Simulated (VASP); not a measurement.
Write the native input for VASP 6.6.1 that does the following.

- Task: single point
- Functional: PBE
- Potentials or basis: VASP PAW PBE potentials, release 64 (Nb_sv, Sn_d, Se)
- Cutoff: 500 eV
- k mesh: 4 × 4 × 1
- Occupations: gaussian, width 0.15 eV
- Spin: no spin polarisation
- Dipole correction: no
- Further INCAR settings: ALGO = Normal; EDIFF = 1e-06; NBANDS = 56

The structure of Nb2SnSe lies in POSCAR:

```
Nb2SnSe
1.0
    3.8500495020      0.0000000032      0.0000000000
   -1.9250247538      3.3342406730      0.0000000000
    0.0000000000      0.0000000000     12.7065093209
Nb Sn Se
4 2 2
Direct
    0.3333333333      0.6666666667      0.6003692778
    0.6666666667      0.3333333333      0.3996307222
    0.6666666667      0.3333333333      0.1003692778
    0.3333333333      0.6666666667      0.8996307222
    0.3333333333      0.6666666667      0.2500000000
    0.6666666667      0.3333333333      0.7500000000
    0.0000000000      0.0000000000      0.0000000000
    0.0000000000      0.0000000000      0.5000000000
```

The cell was generated, and may not be a known phase.

The input as run:

INCAR

```
PREC = Accurate
ENCUT = 500
EDIFF = 1E-6
ISMEAR = 0
SIGMA = 0.15
LREAL = F
LASPH = T
NELM = 120
ALGO = Normal
ISIF = 2
LWAVE = F
LCHARG = F
GGA = PE
NBANDS = 56
GGA_COMPAT = F
```

KPOINTS

```
Automatic mesh
0
Gamma
  4 4 1
```

Potentials or basis: VASP PAW PBE potentials, release 64 (Nb_sv, Sn_d, Se).

Run with:

```console
$ cat potpaw_PBE.64/Nb_sv/POTCAR potpaw_PBE.64/Sn_d/POTCAR potpaw_PBE.64/Se/POTCAR > POTCAR
$ mpirun -np 1 vasp_std > vasp.out
```

Results of the run:

The pressure is -0.1 GPa. The largest force is 0.008 eV/Å and the band gap on the k mesh is zero (bands 46 and 47 overlap by 0.56 eV).

Caveat: the k points lie up to 0.49 Å⁻¹ apart, too coarse for converged energies and pressures of a metal; spin-orbit coupling is left out, which moves the levels of the heavy elements.

Run time: 2.1 min on 1 thread of Intel Xeon 8481C, with other jobs on the host, peak memory 0.27 GiB.
